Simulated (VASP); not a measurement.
## V4O: single point with PBE

System: V4O, a slab with vacuum.

```
V O
1.0
     2.99718    0.00000    0.00000
     0.00000    2.99718    0.00000
     0.00000    0.00000   21.33338
V O
4 1
Direct
  0.50000 0.50000 0.18750
  0.00000 0.00000 0.25775
  0.50000 0.50000 0.32672
  0.00000 0.00000 0.39063
  0.25000 0.25000 0.54297
```

```json
{
 "Program": "VASP 6.6.1",
 "Task": "single point",
 "Functional": "PBE",
 "Potentials or basis": "VASP PAW PBE potentials, release 64 (V_sv, O)",
 "Cutoff": "520 eV",
 "k mesh": "9 × 9 × 1",
 "Occupations": "gaussian, width 0.1 eV",
 "Spin": "no spin polarisation",
 "Dipole correction": "yes",
 "Further INCAR settings": "ALGO = Normal; EDIFF = 1e-06; NBANDS = 37"
}
```

| Item | Value |
| --- | --- |
| Largest force | 1.380 eV/Å |
| Band gap on the k mesh | zero (bands 29 and 30 overlap by 0.35 eV) |

Forces in eV/Å, atoms in the order of the input:
```
V    0.000  0.000  0.549
V    0.002  0.002 -0.616
V   -0.028 -0.028 -0.259
V    0.085  0.085  1.375
O   -0.058 -0.058 -1.049
```

Levels at points of the mesh, in eV from the Fermi level:
| k point | band 26 | band 27 | band 28 | band 29 | band 30 | band 31 | band 32 | band 33 |
| --- | --- | --- | --- | --- | --- | --- | --- | --- |
| (0.00, 0.00, 0.00) | 0.01 | 0.15 | 0.15 | 0.20 | 0.29 | 0.29 | 0.33 | 0.33 |

Wall time 5.7 min on 1 thread of Intel(R) Xeon(R) Platinum 8375C CPU @ 2.90GHz (Ice Lake) (shared host), peak memory 0.37 GiB.

Caveat: the run has no spin polarisation. With open d or f shells a metallic result of PBE can be an artefact of self-interaction; +U or a hybrid may open a gap.
